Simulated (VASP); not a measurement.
GaIr, 2 atoms in the cell. Symmetry: P4/mmm, No. 123, tetragonal system. The conventional cell has a = 2.884 Å, b = 2.884 Å, c = 3.124 Å, α = 90.00°, β = 90.00°, γ = 90.00°. Ga (site symmetry 4/mmm) has 8 Ir at 2.57 Å and 6 Ga at 2.88 to 3.12 Å within 3.4 Å. Ir (site symmetry 4/mmm) has 8 Ga at 2.57 Å and 6 Ir at 2.88 to 3.12 Å within 3.4 Å.  This cell differs from its parent crystal: strain -0.040 along x and y, +0.040 along z.

| Quantity | Value |
| --- | --- |
| Program | VASP 6.6.1 |
| Task | single point |
| Functional | r2SCAN |
| Potentials or basis | VASP PAW PBE potentials, release 64 (Ga_d, Ir) |
| Cutoff | 520 eV |
| k mesh | 16 × 16 × 16 |
| Occupations | gaussian, width 0.15 eV |
| Spin | no spin polarisation |
| Dipole correction | no |
| Further INCAR settings | ALGO = Normal; EDIFF = 1e-07; NBANDS = 18 |

Potentials or basis: VASP PAW PBE potentials, release 64 (Ga_d, Ir).

Run with:

```console
$ cat potpaw_PBE.64/Ga_d/POTCAR potpaw_PBE.64/Ir/POTCAR > POTCAR
$ cp INCAR.step1 INCAR
$ mpirun -np 1 vasp_std > vasp.out
$ cp INCAR.step2 INCAR
$ mpirun -np 1 vasp_std > vasp.out
```

Hardware: 1 thread of Intel(R) Xeon(R) 6975P-C (Granite Rapids) (shared host).

**Question.** Estimate the wall time of this run.

**Answer.** Wall time 5.6 min on 1 thread of Intel(R) Xeon(R) 6975P-C (Granite Rapids) (shared host), peak memory 0.31 GiB. Counts: k points 405.
